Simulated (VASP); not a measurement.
Wanted: the native input for a VASP 6.6.1 run.

* Task: single point
* Functional: PBE
* Dispersion: D3(BJ)
* Potentials or basis: VASP PAW PBE potentials, release 64 (Mo_sv, Te)
* Cutoff: 400 eV
* k mesh: 9 × 9 × 1
* Occupations: gaussian, width 0.02 eV
* Spin: no spin polarisation
* Dipole correction: yes
* Further INCAR settings: ALGO = Normal; EDIFF = 1e-06; NBANDS = 20; NELMDL = -8

The structure of Te2Mo lies in POSCAR:

```
Te2Mo
1.0
    3.4350000000      0.0000000000      0.0000000000
   -1.7175000000      2.9747972620      0.0000000000
    0.0000000000      0.0000000000     32.0000000000
Mo Te
1 2
Direct
    0.0000000000      0.0000000000      0.5000000000
    0.3333333333      0.6666666667      0.5552968750
    0.3333333333      0.6666666667      0.4447031250
```

The input as run:

INCAR

```
ALGO = Normal
DIPOL = 0.5 0.5 0.500
EDIFF = 1E-6
ENCUT = 400
GGA = PE
GGA_COMPAT = F
IDIPOL = 3
ISIF = 2
ISMEAR = 0
IVDW = 12
LASPH = T
LCHARG = T
LDIPOL = T
LELF = T
LREAL = F
LVACPOTAV = T
LVHAR = T
LWAVE = F
NBANDS = 20
NELM = 120
NELMDL = -8
PREC = Accurate
SIGMA = 0.02
```

KPOINTS

```
k-points
0
Gamma
  9 9 1
```

Potentials or basis: VASP PAW PBE potentials, release 64 (Mo_sv, Te).

The run is started by

```bash
$ cat potpaw_PBE.64/Mo_sv/POTCAR potpaw_PBE.64/Te/POTCAR > POTCAR
$ mpirun -np 1 vasp_std > vasp.out
```

Results of the run:

| Property | Result |
| --- | --- |
| Largest force | 1.153 eV/Å |
| Band gap on the k mesh | 1.29 eV, direct |
| Dispersion energy per atom | -0.422 eV |
| Ionisation potential of the upper face | 4.91 eV |

Caveat: spin-orbit coupling is left out, which moves the levels of the heavy elements.

It took 53 s on 1 thread of Intel(R) Xeon(R) 6975P-C (Granite Rapids) (shared host), peak memory 0.36 GiB.
